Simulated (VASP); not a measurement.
ZnIF: single point with r2SCAN

Slab: ZnIF, a slab with vacuum.

```
Zn F I
1.0
     3.71641    0.00000    0.00000
    -1.85821    3.21851    0.00000
     0.00000    0.00000   28.86186
Zn F I
1 1 1
Direct
  0.00000 0.00000 0.32195
  0.33333 0.66667 0.34970
  0.66667 0.33333 0.26384
```

```json
{
  "Program": "VASP 6.6.1",
  "Task": "single point",
  "Functional": "r2SCAN",
  "Potentials or basis": "VASP PAW PBE potentials, release 64 (Zn, F, I)",
  "Cutoff": "520 eV",
  "k mesh": "12 × 12 × 1",
  "Occupations": "gaussian, width 0.01 eV",
  "Spin": "no spin polarisation",
  "Dipole correction": "yes",
  "Further INCAR settings": "ALGO = Normal; EDIFF = 1e-06; NBANDS = 20"
}
```

| Quantity | Value |
| --- | --- |
| Largest force | 0.026 eV/Å |
| Band gap on the k mesh | 1.78 eV, direct |

Forces on the atoms (eV/Å):
```
Zn   0.000  0.000  0.025
F    0.000  0.000  0.001
I    0.000  0.000 -0.026
```

Levels at points of the mesh, in eV from the valence-band top:
```
           k point  band 11  band 12  band 13  band 14  band 15  band 16
(0.00, 0.00, 0.00)    -3.14     0.00     0.00     1.78     5.20     5.53
(0.50, 0.00, 0.00)    -3.69    -1.94    -1.04     2.32     5.61     6.32
```

Wall time 8.1 min on 1 thread of Oxide Virtual Turin-like Processor (shared host), peak memory 0.51 GiB.

Caveat: the PAW data sets were made with another functional, which shifts forces and pressure a little; spin-orbit coupling is left out, which moves the levels of the heavy elements.
